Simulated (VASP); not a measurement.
# AlN (F-43m) in VASP: notebook

Runs on AlN. Level: PBE. Tasks: single point.

All numbers are computed with VASP 6.6.1; they aren't measurements. Logs are shortened: lines on timing, memory, paths and dates and some standing lists are left out, and cuts for length are marked.

### Step 1. The cell of the first run

The structure is cubic, space group F-43m (No. 216). The conventional cell has a = 4.368 Å, b = 4.368 Å, c = 4.368 Å, α = 90.00°, β = 90.00°, γ = 90.00°. Al (site symmetry -43m) has 4 N at 1.89 Å within 2.5 Å. Within 2.5 Å of N (site symmetry -43m) lie 4 Al at 1.89 Å.

### Step 2. Single point, PBE

Contents of INCAR:

```
SYSTEM = AlN
PREC     = Accurate       ! precision mode
ENCUT    = 600            ! plane-wave cutoff, eV
EDIFF    = 1E-6           ! SCF threshold, eV
ISMEAR   = -1             ! smearing method
SIGMA    = 0.02           ! smearing width, eV
LREAL    = .FALSE.        ! projectors in reciprocal space
LASPH    = .TRUE.         ! aspherical terms in the spheres
NELM     = 120            ! most SCF steps
ALGO     = Normal         ! electronic algorithm
ISIF     = 2              ! what is computed and relaxed
LWAVE    = .FALSE.        ! write WAVECAR
LCHARG   = .FALSE.        ! write CHGCAR
GGA      = PE             ! functional
NBANDS   = 11             ! bands
GGA_COMPAT= .FALSE.
```

Contents of KPOINTS:

```
regular mesh
0
G
  10 10 10
  0 0 0
```

Contents of POSCAR:

```
AlN
1.0
    0.0000000000      2.1839935596      2.1839935596
    2.1839935596      0.0000000000      2.1839935596
    2.1839935596      2.1839935596      0.0000000000
Al N
1 1
Direct
    0.0000000000      0.0000000000      0.0000000000
    0.2500000000      0.2500000000      0.2500000000
```

Potentials or basis: VASP PAW PBE potentials, release 64 (Al, N).

Launch:

```console
cat potpaw_PBE.64/Al/POTCAR potpaw_PBE.64/N/POTCAR > POTCAR
mpirun -np 1 vasp_std > vasp.out
```

OUTCAR:

```text
SYSTEM = AlN
   PREC = Accurate
   ENCUT = 600
   EDIFF = 1E-6
   ISMEAR = -1
   LREAL = .FALSE.
   LASPH = .TRUE.
   NELM = 120
   ISIF = 2
   GGA = PE

 ion  position               nearest neighbor table
   1  0.000  0.000  0.000-   2 1.89   2 1.89   2 1.89   2 1.89
   2  0.250  0.250  0.250-   1 1.89   1 1.89   1 1.89   1 1.89

  LATTYP: Found a face centered cubic cell.
 ALAT       =     4.3679871192

  Lattice vectors:

 A1 = (   0.0000000000,   2.1839935596,   2.1839935596)
 A2 = (   2.1839935596,   0.0000000000,   2.1839935596)
 A3 = (   2.1839935596,   2.1839935596,   0.0000000000)

Analysis of symmetry for initial positions (statically):
=====================================================================
 Subroutine PRICEL returns:
 Original cell was already a primitive cell.

 Routine SETGRP: Setting up the symmetry group for a
 face centered cubic supercell.

 Subroutine GETGRP returns: Found 24 space group operations
 (whereof 24 operations were pure point group operations)
 out of a pool of 48 trial point group operations.

The static configuration has the point symmetry T_d .

Analysis of symmetry for dynamics (positions and initial velocities):
=====================================================================
 Subroutine PRICEL returns:
 Original cell was already a primitive cell.

 Routine SETGRP: Setting up the symmetry group for a
 face centered cubic supercell.

 Subroutine GETGRP returns: Found 24 space group operations
 (whereof 24 operations were pure point group operations)
 out of a pool of 48 trial point group operations.

The dynamic configuration has the point symmetry T_d .

 Subroutine INISYM returns: Found 24 space group operations
 (whereof 24 operations are pure point group operations),
 and found     1 'primitive' translations

----------------------------------------------------------------------------------------

                                     Primitive cell

  volume of cell :      20.8345

  direct lattice vectors                    reciprocal lattice vectors
     0.000000000  2.183993560  2.183993560    -0.228938404  0.228938404  0.228938404
     2.183993560  0.000000000  2.183993560     0.228938404 -0.228938404  0.228938404
     2.183993560  2.183993560  0.000000000     0.228938404  0.228938404 -0.228938404

  length of vectors
     3.088633312  3.088633312  3.088633312     0.396532948  0.396532948  0.396532948

  position of ions in fractional coordinates (direct lattice)
     0.000000000  0.000000000  0.000000000
     0.250000000  0.250000000  0.250000000

  ion indices of the primitive-cell ions
   primitive index   ion index
                 1           1
                 2           2

----------------------------------------------------------------------------------------

 KPOINTS: regular mesh

Automatic generation of k-mesh.
 Grid dimensions read from file:
 generate k-points for:   10   10   10

 Generating k-lattice:

  Cartesian coordinates                     Fractional coordinates (reciprocal lattice)
    -0.022893840  0.022893840  0.022893840     0.100000000  0.000000000  0.000000000
     0.022893840 -0.022893840  0.022893840     0.000000000  0.100000000  0.000000000
     0.022893840  0.022893840 -0.022893840     0.000000000  0.000000000  0.100000000

  Length of vectors
     0.039653295  0.039653295  0.039653295

  Shift w.r.t. Gamma in fractional coordinates (k-lattice)
     0.000000000  0.000000000  0.000000000

 Subroutine IBZKPT returns following result:
 ===========================================

 Found     47 irreducible k-points:

 Following reciprocal coordinates:
            Coordinates               Weight
  0.000000  0.000000  0.000000      1.000000
  0.100000  0.000000  0.000000      8.000000
  0.200000  0.000000  0.000000      8.000000
  0.300000  0.000000  0.000000      8.000000
  0.400000  0.000000  0.000000      8.000000
  0.500000  0.000000  0.000000      4.000000
[... 16 lines left out ...]
  0.300000  0.300000  0.000000      6.000000
  0.400000  0.300000  0.000000     24.000000
 [... further k-points ...]
   k-points           NKPTS =     47   k-points in BZ     NKDIM =     47   number of bands    NBANDS=     11
   number of dos      NEDOS =    301   number of ions     NIONS =      2
   total plane-waves  NPLWV =  21952
   dimension x,y,z NGX =    28 NGY =   28 NGZ =   28
   dimension x,y,z NGXF=    56 NGYF=   56 NGZF=   56
   ions per type =               1   1
   NGX,Y,Z   is equivalent  to a cutoff of  15.07, 15.07, 15.07 a.u.
   NGXF,Y,Z  is equivalent  to a cutoff of  30.14, 30.14, 30.14 a.u.
 SYSTEM =  AlN
   PREC   = accura    normal or accurate (medium, high low for compatibility)
   ISTART =      0    job   : 0-new  1-cont  2-samecut
   ICHARG =      2    charge: 1-file 2-atom 10-const
   ISPIN  =      1    spin polarized calculation?
   LNONCOLLINEAR =      F non collinear calculations
   LSORBIT =      F    spin-orbit coupling
   LASPH  =      T    aspherical Exc in radial PAW
   ENCUT  =  600.0 eV  44.10 Ry    6.64 a.u.   6.17  6.17  6.17*2*pi/ulx,y,z
   NELM   =    120;   NELMIN=  2; NELMDL= -5     # of ELM steps
   EDIFF  = 0.1E-05   stopping-criterion for ELM
   LREAL  =      F    real-space projection
   EDIFFG = 0.1E-04   stopping-criterion for IOM
   NSW    =      0    number of steps for IOM
   IBRION =     -1    ionic relax: 0-MD 1-quasi-New 2-CG
   NFREE  =      0    steps in history (QN), initial steepest desc. (CG)
   ISIF   =      2    stress and relaxation
   ISYM   =      2    0-nonsym 1-usesym 2-fastsym
   POTIM  = 0.5000    time-step for ionic-motion
   TEBEG  =    0.0;   TEEND  =   0.0 temperature during run
   PSTRESS=    0.0 pullay stress
   NELECT =       8.0000    total number of electrons
   NUPDOWN=      -1.0000    fix difference up-down
   EMIN   =  10.00;   EMAX   =-10.00  energy-range for DOS
   EFERMI =   0.00;   METHOD = LEGACY
   ISMEAR =    -1;   SIGMA  =   0.02  broadening in eV -4-tet -1-fermi 0-gaus
   EFERMI_NEDOS =   21; number of points for ismear=-14 and -15
   IALGO  =     38    algorithm
   IMIX   =      4    mixing-type and parameters
     AMIX     =   0.40;   BMIX     =  1.00
     AMIX_MAG =   1.60;   BMIX_MAG =  1.00
  volume/ion in A,a.u.               =      10.42        70.30
  Fermi-wavevector in a.u.,A,eV,Ry     =   1.189899  2.248583 19.263943  1.415860
  Thomas-Fermi vector in A             =   2.325996
   LORBIT       =      0    0 simple, 1 ext, 2 COOP (PROOUT), +10 PAW based schemes
   GGA     = PE    functional components
   LHFCALC =     F    Hartree Fock is set to
   AEXX    =    0.0000 exact exchange contribution
   IVDW    =     0    specifies the selected vdW correction
   LEPSILON=     F    determine dielectric tensor
   LRPA    =     F    only Hartree local field effects (RPA)
 non-spin polarized calculation
  energy-cutoff  :      600.00
  volume of cell :       20.83
 maximum number of plane-waves:       725
 NGX is ok and might be reduce to    28

 number of electron       7.9999999 magnetization

 Free energy of the ion-electron system (eV)
  ---------------------------------------------------
  ext. energy  EPLUGINS =         0.00000000
  ---------------------------------------------------
  free energy    TOTEN  =       -14.84195161 eV

  energy without entropy =      -14.84195161  energy(sigma->0) =      -14.84195161

 E-fermi :   6.3857     XC(G=0): -10.9339

 val. band max:        5.9697374224   @ k =   0.0000   0.0000   0.0000
 cond. band min:       9.2877563421   @ k =   0.5000   0.5000   0.0000
 fundamental gap:      3.3180189198
 Fermi energy:         6.3857375952

 k-point     1 :       0.0000    0.0000    0.0000
  band No.  band energies     occupation
      1      -9.0117      2.00000
      2       5.9697      2.00000
      3       5.9697      2.00000
      4       5.9697      2.00000
      5      10.1659      0.00000
      6      18.5302      0.00000
      7      18.5302      0.00000
      8      18.5302      0.00000
      9      23.6585      0.00000
     10      23.6585      0.00000
     11      25.0602      0.00000

 k-point     2 :       0.1000    0.0000    0.0000
  band No.  band energies     occupation
      1      -8.8652      2.00000
      2       5.1587      2.00000
      3       5.9182      2.00000
      4       5.9182      2.00000
      5      10.8265      0.00000
      6      18.1417      0.00000
      7      18.6641      0.00000
      8      18.6641      0.00000
      9      22.4021      0.00000
     10      22.4021      0.00000
     11      24.2718      0.00000

 k-point     3 :       0.2000    0.0000    0.0000
  band No.  band energies     occupation
      1      -8.4486      2.00000
      2       3.5544      2.00000
      3       5.7896      2.00000
      4       5.7896      2.00000
      5      11.9512      0.00000
      6      17.3407      0.00000
      7      18.5941      0.00000
      8      18.5941      0.00000
      9      21.8708      0.00000
     10      21.8708      0.00000
     11      23.4021      0.00000

 k-point     4 :       0.3000    0.0000    0.0000
  band No.  band energies     occupation
      1      -7.8435      2.00000
      2       1.9090      2.00000
      3       5.6421      2.00000
      4       5.6421      2.00000
      5      12.7945      0.00000
      6      16.5811      0.00000
      7      17.9333      0.00000
      8      17.9333      0.00000
      9      22.9298      0.00000
     10      22.9298      0.00000
     11      23.2133      0.00000
[... 239 lines left out ...]
 k-point    22 :      -0.2000    0.2000    0.0000
  band No.  band energies     occupation
      1      -7.6447      2.00000
      2       2.2122      2.00000
      3       4.2799      2.00000
      4       5.7159      2.00000
      5      13.5313      0.00000
      6      15.9286      0.00000
      7      17.3714      0.00000
      8      18.4726      0.00000
      9      20.9469      0.00000
     10      24.4163      0.00000
     11      27.3297      0.00000

 k-point    23 :       0.3000    0.3000    0.0000
  band No.  band energies     occupation
      1      -7.4676      2.00000
      2       2.4549      2.00000
      3       4.7307      2.00000
      4       4.7307      2.00000
      5      11.3001      0.00000
      6      15.6727      0.00000
      7      17.8534      0.00000
      8      20.4722      0.00000
      9      20.4722      0.00000
     10      26.3555      0.00000
     11      29.7458      0.00000

 k-point    24 :       0.4000    0.3000    0.0000
  band No.  band energies     occupation
      1      -7.0048      2.00000
      2       1.8213      2.00000
      3       4.2686      2.00000
      4       4.5672      2.00000
      5      10.8859      0.00000
      6      15.5055      0.00000
      7      18.2227      0.00000
      8      20.5587      0.00000
      9      21.0685      0.00000
     10      27.2833      0.00000
     11      29.5347      0.00000

 [... further k-points ...]

------------------------ aborting loop because EDIFF is reached ----------------------------------------

  FORCE on cell =-STRESS in cart. coord.  units (eV):
  Direction    XX          YY          ZZ          XY          YZ          ZX
  --------------------------------------------------------------------------------------
  -------------------------------------------------------------------------------------
  Total        0.5798891      0.5798891      0.5798891     -0.0000000      0.0000000     -0.0000000
  in kB       44.5934918     44.5934918     44.5934918     -0.0000000      0.0000000     -0.0000000
  external PRESSURE =      44.5934918 kB  Pullay stress =       0.0000000 kB

 VOLUME and BASIS-vectors are now :
 -----------------------------------------------------------------------------
  energy-cutoff  :      600.00
  volume of cell :       20.83
      direct lattice vectors                 reciprocal lattice vectors
     0.000000000  2.183993560  2.183993560    -0.228938404  0.228938404  0.228938404
     2.183993560  0.000000000  2.183993560     0.228938404 -0.228938404  0.228938404
     2.183993560  2.183993560  0.000000000     0.228938404  0.228938404 -0.228938404

 POSITION                                       TOTAL-FORCE (eV/Angst)
 -----------------------------------------------------------------------------------
      0.00000      0.00000      0.00000         0.000000      0.000000      0.000000
      1.09200      1.09200      1.09200        -0.000000     -0.000000     -0.000000
 -----------------------------------------------------------------------------------
    total drift:                                0.000000      0.000000      0.000000

  FREE ENERGIE OF THE ION-ELECTRON SYSTEM (eV)
  ---------------------------------------------------
  free  energy   TOTEN  =       -14.8419516102 eV

  energy  without entropy=      -14.8419516102  energy(sigma->0) =      -14.84195161
```

It took 11 s on 1 thread of Intel Xeon 8481C, shared host; peak memory 0.15 GiB.

What came out:

```
Free energy            : -14.8420 eV
Pressure               : 4.5 GPa
Band gap on the k mesh : 3.32 eV (least direct gap 4.20 eV)
```

Levels at points of the mesh, in eV from the valence-band top:
```csv
k point,band 1,band 2,band 3,band 4,band 5,band 6,band 7,band 8,band 9
"(0.00, 0.00, 0.00)",-14.98,0.00,0.00,0.00,4.20,12.56,12.56,12.56,17.69
"(0.50, 0.00, 0.00)",-12.93,-5.85,-0.48,-0.48,7.38,9.87,11.15,11.15,17.99
"(0.50, 0.50, 0.00)",-12.30,-4.90,-1.77,-1.77,3.32,8.62,13.96,15.73,15.73
```

Caveat: the cell stands under pressure. A k mesh can miss the band edges.

[end of part 1 of 2]
